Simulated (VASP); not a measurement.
# Li in VASP: single point with PBE

Aim: the single point of Li with PBE.

Program: VASP 6.6.1. These are calculated values, not measurements. Logs are shortened: lines on timing, memory, paths and dates and some standing lists are left out, and cuts for length are marked.

### Step 1. The cell of the first run

The cell holds a sublattice, 1 atom: a = 5.936 Å, b = 5.936 Å, c = 5.936 Å, α = 60.00°, β = 60.00°, γ = 60.00°.

### Step 2. Single point, PBE

Contents of INCAR:

```
SYSTEM = Li
ALGO     = Normal         ! electronic algorithm
EDIFF    = 1E-6           ! SCF threshold, eV
ENCUT    = 650            ! plane-wave cutoff, eV
GGA      = PE             ! functional
GGA_COMPAT= .FALSE.      
ISIF     = 2              ! what is computed and relaxed
ISMEAR   = 0              ! smearing method
LASPH    = .TRUE.         ! aspherical terms in the spheres
LCHARG   = .FALSE.        ! write CHGCAR
LREAL    = .FALSE.        ! projectors in reciprocal space
LWAVE    = .FALSE.        ! write WAVECAR
NBANDS   = 8              ! bands
NELM     = 120            ! most SCF steps
PREC     = Accurate       ! precision mode
SIGMA    = 0.1            ! smearing width, eV
```

Contents of KPOINTS:

```
k-points
0
G
  6 6 6
  0 0 0
```

Contents of POSCAR:

```
Li
1.0
    0.0000000000      4.1977280000      4.1977280000
    4.1977280000      0.0000000000      4.1977280000
    4.1977280000      4.1977280000      0.0000000000
Li
1
Direct
    0.5000000000      0.5000000000      0.5000000000
```

Potentials or basis: VASP PAW PBE potentials, release 64 (Li_sv).

Started as:

```bash
cat potpaw_PBE.64/Li_sv/POTCAR > POTCAR
mpirun -np 1 vasp_std > vasp.out
```

OUTCAR:

```text
SYSTEM = Li
   EDIFF = 1E-6
   ENCUT = 650
   GGA = PE
   ISIF = 2
   ISMEAR = 0
   LASPH = .TRUE.
   LREAL = .FALSE.
   NELM = 120
   PREC = Accurate

 ion  position               nearest neighbor table
   1  0.500  0.500  0.500-

  LATTYP: Found a face centered cubic cell.
 ALAT       =     8.3954560000

  Lattice vectors:

 A1 = (   0.0000000000,   4.1977280000,   4.1977280000)
 A2 = (   4.1977280000,   0.0000000000,   4.1977280000)
 A3 = (   4.1977280000,   4.1977280000,   0.0000000000)

Analysis of symmetry for initial positions (statically):
=====================================================================
 Subroutine PRICEL returns:
 Original cell was already a primitive cell.

 Routine SETGRP: Setting up the symmetry group for a
 face centered cubic supercell.

 Subroutine GETGRP returns: Found 48 space group operations
 (whereof 48 operations were pure point group operations)
 out of a pool of 48 trial point group operations.

The static configuration has the point symmetry O_h .

Analysis of symmetry for dynamics (positions and initial velocities):
=====================================================================
 Subroutine PRICEL returns:
 Original cell was already a primitive cell.

 Routine SETGRP: Setting up the symmetry group for a
 face centered cubic supercell.

 Subroutine GETGRP returns: Found 48 space group operations
 (whereof 48 operations were pure point group operations)
 out of a pool of 48 trial point group operations.

The dynamic configuration has the point symmetry O_h .

 Subroutine INISYM returns: Found 48 space group operations
 (whereof 48 operations are pure point group operations),
 and found     1 'primitive' translations

----------------------------------------------------------------------------------------

                                     Primitive cell

  volume of cell :     147.9357

  direct lattice vectors                    reciprocal lattice vectors
     0.000000000  4.197728000  4.197728000    -0.119112053  0.119112053  0.119112053
     4.197728000  0.000000000  4.197728000     0.119112053 -0.119112053  0.119112053
     4.197728000  4.197728000  0.000000000     0.119112053  0.119112053 -0.119112053

  length of vectors
     5.936483869  5.936483869  5.936483869     0.206308128  0.206308128  0.206308128

  position of ions in fractional coordinates (direct lattice)
     0.500000000  0.500000000  0.500000000

  ion indices of the primitive-cell ions
   primitive index   ion index
                 1           1

----------------------------------------------------------------------------------------

 KPOINTS: k-points

Automatic generation of k-mesh.
 Grid dimensions read from file:
 generate k-points for:    6    6    6

 Generating k-lattice:

  Cartesian coordinates                     Fractional coordinates (reciprocal lattice)
    -0.019852009  0.019852009  0.019852009     0.166666667  0.000000000  0.000000000
     0.019852009 -0.019852009  0.019852009     0.000000000  0.166666667  0.000000000
     0.019852009  0.019852009 -0.019852009     0.000000000  0.000000000  0.166666667

  Length of vectors
     0.034384688  0.034384688  0.034384688

  Shift w.r.t. Gamma in fractional coordinates (k-lattice)
     0.000000000  0.000000000  0.000000000

 Subroutine IBZKPT returns following result:
 ===========================================

 Found     16 irreducible k-points:

 Following reciprocal coordinates:
            Coordinates               Weight
  0.000000  0.000000  0.000000      1.000000
  0.166667  0.000000  0.000000      8.000000
  0.333333  0.000000  0.000000      8.000000
  0.500000  0.000000  0.000000      4.000000
  0.166667  0.166667  0.000000      6.000000
  0.333333  0.166667  0.000000     24.000000
[... 8 lines left out ...]
 -0.333333  0.333333  0.166667     24.000000
 -0.333333  0.500000  0.166667     12.000000
   k-points           NKPTS =     16   k-points in BZ     NKDIM =     16   number of bands    NBANDS=      8
   number of dos      NEDOS =    301   number of ions     NIONS =      1
   total plane-waves  NPLWV = 125000
   dimension x,y,z NGX =    50 NGY =   50 NGZ =   50
   dimension x,y,z NGXF=   100 NGYF=  100 NGZF=  100
   ions per type =               1
   NGX,Y,Z   is equivalent  to a cutoff of  14.00, 14.00, 14.00 a.u.
   NGXF,Y,Z  is equivalent  to a cutoff of  28.00, 28.00, 28.00 a.u.
 SYSTEM =  Li
   PREC   = accura    normal or accurate (medium, high low for compatibility)
   ISTART =      0    job   : 0-new  1-cont  2-samecut
   ICHARG =      2    charge: 1-file 2-atom 10-const
   ISPIN  =      1    spin polarized calculation?
   LNONCOLLINEAR =      F non collinear calculations
   LSORBIT =      F    spin-orbit coupling
   LASPH  =      T    aspherical Exc in radial PAW
   ENCUT  =  650.0 eV  47.77 Ry    6.91 a.u.  12.34 12.34 12.34*2*pi/ulx,y,z
   NELM   =    120;   NELMIN=  2; NELMDL= -5     # of ELM steps
   EDIFF  = 0.1E-05   stopping-criterion for ELM
   LREAL  =      F    real-space projection
   EDIFFG = 0.1E-04   stopping-criterion for IOM
   NSW    =      0    number of steps for IOM
   IBRION =     -1    ionic relax: 0-MD 1-quasi-New 2-CG
   NFREE  =      0    steps in history (QN), initial steepest desc. (CG)
   ISIF   =      2    stress and relaxation
   ISYM   =      2    0-nonsym 1-usesym 2-fastsym
   POTIM  = 0.5000    time-step for ionic-motion
   TEBEG  =    0.0;   TEEND  =   0.0 temperature during run
   PSTRESS=    0.0 pullay stress
   NELECT =       3.0000    total number of electrons
   NUPDOWN=      -1.0000    fix difference up-down
   EMIN   =  10.00;   EMAX   =-10.00  energy-range for DOS
   EFERMI =   0.00;   METHOD = LEGACY
   ISMEAR =     0;   SIGMA  =   0.10  broadening in eV -4-tet -1-fermi 0-gaus
   EFERMI_NEDOS =   21; number of points for ismear=-14 and -15
   IALGO  =     38    algorithm
   IMIX   =      4    mixing-type and parameters
     AMIX     =   0.40;   BMIX     =  1.00
     AMIX_MAG =   1.60;   BMIX_MAG =  1.00
  volume/ion in A,a.u.               =     147.94       998.32
  Fermi-wavevector in a.u.,A,eV,Ry     =   0.446434  0.843639  2.711691  0.199304
  Thomas-Fermi vector in A             =   1.424730
   LORBIT       =      0    0 simple, 1 ext, 2 COOP (PROOUT), +10 PAW based schemes
   GGA     = PE    functional components
   LHFCALC =     F    Hartree Fock is set to
   AEXX    =    0.0000 exact exchange contribution
   IVDW    =     0    specifies the selected vdW correction
   LEPSILON=     F    determine dielectric tensor
   LRPA    =     F    only Hartree local field effects (RPA)
 non-spin polarized calculation
 Gauss-broadening in eV      SIGMA  =   0.10
  energy-cutoff  :      650.00
  volume of cell :      147.94
 maximum number of plane-waves:      5601
 NGX is ok and might be reduce to    50
   NGX = 25   NGY = 25   NGZ = 25

 number of electron       2.9999995 magnetization

 Free energy of the ion-electron system (eV)
  ---------------------------------------------------
  ext. energy  EPLUGINS =         0.00000000
  ---------------------------------------------------
  free energy    TOTEN  =        -0.47194936 eV

  energy without entropy =       -0.46291258  energy(sigma->0) =       -0.46743097

 E-fermi :  -2.0829     XC(G=0):  -3.5245

 val. band max:       -2.1357072334   @ k =   0.5000   0.3333   0.1667
 cond. band min:      -1.9810325567   @ k =   0.5000   0.0000   0.0000
 fundamental gap:      0.1546746767
 Fermi energy:        -2.0828721037

 k-point     1 :       0.0000    0.0000    0.0000
  band No.  band energies     occupation
      1     -51.5314      2.00000
      2      -3.1631      2.00000
      3       1.3269      0.00000
      4       1.3269      0.00000
      5       1.3269      0.00000
      6       3.2035      0.00000
      7       3.5697      0.00000
      8       3.5697      0.00000

 k-point     2 :       0.1667    0.0000    0.0000
  band No.  band energies     occupation
      1     -51.5314      2.00000
      2      -3.0045      2.00000
      3       0.6027      0.00000
      4       1.2281      0.00000
      5       1.2281      0.00000
      6       2.9459      0.00000
      7       3.5981      0.00000
      8       3.7396      0.00000

 k-point     3 :       0.3333    0.0000    0.0000
  band No.  band energies     occupation
      1     -51.5314      2.00000
      2      -2.5388      2.00000
      3      -0.5937      0.00000
      4       1.0793      0.00000
      5       1.0793      0.00000
      6       2.6540      0.00000
      7       3.4287      0.00000
      8       3.4287      0.00000

 k-point     4 :       0.5000    0.0000    0.0000
  band No.  band energies     occupation
      1     -51.5314      2.00000
      2      -1.9810      0.14980
      3      -1.4271      0.00000
      4       1.0210      0.00000
      5       1.0210      0.00000
      6       2.5892      0.00000
      7       3.2244      0.00000
      8       3.2244      0.00000

 k-point     5 :       0.1667    0.1667    0.0000
  band No.  band energies     occupation
      1     -51.5314      2.00000
      2      -2.9516      2.00000
      3       0.8553      0.00000
      4       0.9673      0.00000
      5       0.9673      0.00000
      6       2.6173      0.00000
      7       3.0619      0.00000
      8       4.1032      0.00000
[... 89 lines left out ...]
 k-point    14 :       0.5000    0.3333    0.1667
  band No.  band energies     occupation
      1     -51.5314      2.00000
      2      -2.1357      1.54506
      3      -0.3974      0.00000
      4      -0.0993      0.00000
      5       0.4992      0.00000
      6       2.4489      0.00000
      7       2.8789      0.00000
      8       3.6823      0.00000

 k-point    15 :      -0.3333    0.3333    0.1667
  band No.  band energies     occupation
      1     -51.5314      2.00000
      2      -1.6255      0.00000
      3      -1.0095      0.00000
      4      -0.2337      0.00000
      5       0.2433      0.00000
      6       2.4552      0.00000
      7       3.2528      0.00000
      8       3.8892      0.00000

 k-point    16 :      -0.3333    0.5000    0.1667
  band No.  band energies     occupation
      1     -51.5314      2.00000
      2      -1.4156      0.00000
      3      -0.9191      0.00000
      4      -0.3034      0.00000
      5      -0.1369      0.00000
      6       2.2247      0.00000
      7       2.7009      0.00000
      8       4.3806      0.00000

------------------------ aborting loop because EDIFF is reached ----------------------------------------

  FORCE on cell =-STRESS in cart. coord.  units (eV):
  Direction    XX          YY          ZZ          XY          YZ          ZX
  --------------------------------------------------------------------------------------
  -------------------------------------------------------------------------------------
  Total       -0.7401637     -0.7401637     -0.7401637     -0.0000000     -0.0000000     -0.0000000
  in kB       -8.0161439     -8.0161439     -8.0161439     -0.0000000     -0.0000000     -0.0000000
  external PRESSURE =      -8.0161439 kB  Pullay stress =       0.0000000 kB

 VOLUME and BASIS-vectors are now :
 -----------------------------------------------------------------------------
  energy-cutoff  :      650.00
  volume of cell :      147.94
      direct lattice vectors                 reciprocal lattice vectors
     0.000000000  4.197728000  4.197728000    -0.119112053  0.119112053  0.119112053
     4.197728000  0.000000000  4.197728000     0.119112053 -0.119112053  0.119112053
     4.197728000  4.197728000  0.000000000     0.119112053  0.119112053 -0.119112053

 POSITION                                       TOTAL-FORCE (eV/Angst)
 -----------------------------------------------------------------------------------
      4.19773      4.19773      4.19773         0.000000      0.000000      0.000000
 -----------------------------------------------------------------------------------
    total drift:                               -0.000000     -0.000000     -0.000000

  FREE ENERGIE OF THE ION-ELECTRON SYSTEM (eV)
  ---------------------------------------------------
  free  energy   TOTEN  =        -0.4719493647 eV

  energy  without entropy=       -0.4629125752  energy(sigma->0) =       -0.46743097
```

Wall time 41 s (1 thread of Intel Xeon Platinum 8259CL at 2.50GHz (Skylake/Cascade Lake), shared host); peak memory 0.31 GiB.

What came out:

```
Free energy            : -0.4719 eV
Pressure               : -0.8 GPa
Band gap on the k mesh : zero (an odd number of electrons rules out a gap without spin polarisation)
```
